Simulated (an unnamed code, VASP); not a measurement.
**Au in VASP and in the unnamed code**

The input INCAR:

```
SYSTEM = Au
PREC = Accurate ; ENCUT = 500
EDIFF = 1E-6 ; ISMEAR = 0
SIGMA = 0.1 ; LREAL = .False.
LASPH = .True. ; NELM = 120
ALGO = Normal ; ISIF = 2
LWAVE = .False. ; LCHARG = .False.
GGA = PE ; NBANDS = 12
GGA_COMPAT = .False.
```

Contents of KPOINTS:

```
Automatic mesh
0
Gamma
  18 18 18
  0 0 0
```

Contents of POSCAR:

```
Au
1.0
    0.0000000000      2.0350000000      2.0350000000
    2.0350000000      0.0000000000      2.0350000000
    2.0350000000      2.0350000000      0.0000000000
Au
1
Direct
    0.0000000000      0.0000000000      0.0000000000
```

Input for the unnamed code:

```yaml
crystal:
  lattice:
    - [0.0, 2.035, 2.035]
    - [2.035, 0.0, 2.035]
    - [2.035, 2.035, 0.0]
  atoms:
    - { symbol: Au, position: [0.0, 0.0, 0.0] }
basis:
  ecutwfc: 420
kpoints:
  mp_grid: { grid: [18, 18, 18] }
hamiltonian:
  xc: pbe
scf:
  occupations: { method: gaussian, width: 0.1 }
output:
  forces: true
  stress: true
  eigenvalues: true
```

Alike in both runs: task single point; functional PBE; k mesh 18 × 18 × 18; occupations gaussian, width 0.1 eV; no spin polarisation.

```csv
,VASP,unnamed code
version,VASP 6.6.1,unnamed code
potentials or method,"VASP PAW PBE potentials, release 64 (Au)","scalar-relativistic, plane waves, PAW"
plane-wave cutoff (eV),500,420
valence electrons in the cell,11,19
```

|  | VASP | unnamed code | unnamed code less VASP |
| --- | --- | --- | --- |
| gap on the k mesh at the Fermi level (eV) | none | none | - |
| pressure (GPa) | 10.6 | 10.9 | +0.31 |

A gap of «none» marks a metal or a gap that the smearing closes. VASP's potentials hold 11 valence electrons a cell and the unnamed code's 19, so a difference there can come from the potentials and not from the codes.

Spin-orbit coupling is off throughout.

Run times:

- unnamed code: 2.5 s of wall time on 1 thread of an Arm Neoverse V1, started by `dft run input.yaml --threads 1 --pin off --max-ram 3072MiB --backend cpu --events-out ev --progress --plain --runs-dir out`.

Each run was timed once on a host shared with other jobs, which can slow it. A run may also have computed things that aren't shown. The unnamed code was a development build. These times show the scale of the cost.
